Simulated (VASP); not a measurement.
Wanted: the native input for a VASP 6.6.1 run.

```yaml
Task: relaxation of cell and atoms
Functional: PBE
Potentials_or_basis: VASP PAW PBE potentials, release 64 (Sm_3, Ta_pv, Cl), 4f in core
Cutoff: 500 eV
k_mesh: 6 × 6 × 6
Occupations: gaussian, width 0.1 eV
Spin: no spin polarisation
Dipole_correction: no
Further_INCAR_settings: ALGO = Normal; EDIFF = 1e-07; IBRION = 2; EDIFFG = -0.01; NSW = 100; ISIF = 3
```

The structure of SmTa3Cl2 lies in POSCAR:

```
SmTa3Cl2
1.0
    4.8550232352      0.0000000000      0.0000000000
   -2.4275116176      4.2045734576      0.0000000000
    0.0000000000      0.0000000000      6.5646887673
Sm Ta Cl
1 3 2
Direct
    0.0000000000      0.0000000000      0.0000000000
    0.3333333333      0.6666666667      0.5586579384
    0.6666666667      0.3333333333      0.4413420616
    0.0000000000      0.0000000000      0.5000000000
    0.3333333333      0.6666666667     -0.0682898543
    0.6666666667      0.3333333333      1.0682898543
```

The cell was generated, and may not be a known phase.

These files were run (other wordings do the same):

INCAR

```
ALGO = Normal ; EDIFF = 1E-7
EDIFFG = -0.01 ; ENCUT = 500
GGA = PE ; GGA_COMPAT = False
IBRION = 2 ; ISIF = 3
ISMEAR = 0 ; LASPH = True
LCHARG = False ; LMAXMIX = 6
LREAL = False ; LWAVE = False
NELM = 200 ; NELMIN = 4
NSW = 100 ; PREC = Accurate
SIGMA = 0.1
```

KPOINTS

```
k-points
0
Gamma
  6 6 6
```

Potentials or basis: VASP PAW PBE potentials, release 64 (Sm_3, Ta_pv, Cl), 4f in core.

Command:

```sh
$ cat potpaw_PBE.64/Sm_3/POTCAR potpaw_PBE.64/Ta_pv/POTCAR potpaw_PBE.64/Cl/POTCAR > POTCAR
$ mpirun -np 1 vasp_std > vasp.out
```

Results of the run:

```yaml
Relaxed_volume: 22.28 Å³/atom
Relaxed_cell: a = 4.868 Å, b = 4.868 Å, c = 6.513 Å, α = 90.00°, β = 90.00°, γ = 120.00°
Space_group_after_relaxing_to_0.1_Å: P-3m1 (No. 164)
Energy_gained_by_relaxing: 0.5 meV/atom
Ionic_steps: 7
Pressure_after_relaxing: 0.0 GPa
Largest_force_after_relaxing: 0.006 eV/Å
Band_gap_on_the_k_mesh: zero (bands 29 and 30 overlap by 0.98 eV)
```

Caveat: spin-orbit coupling is left out, which moves the levels of the heavy elements; the 4f electrons are frozen in the core, so they carry no moment and show no levels; the run has no spin polarisation.

Run time: 12 min on 1 thread of Intel(R) Xeon(R) Platinum 8259CL CPU @ 2.50GHz (Skylake/Cascade Lake), with other jobs on the host, peak memory 0.34 GiB.
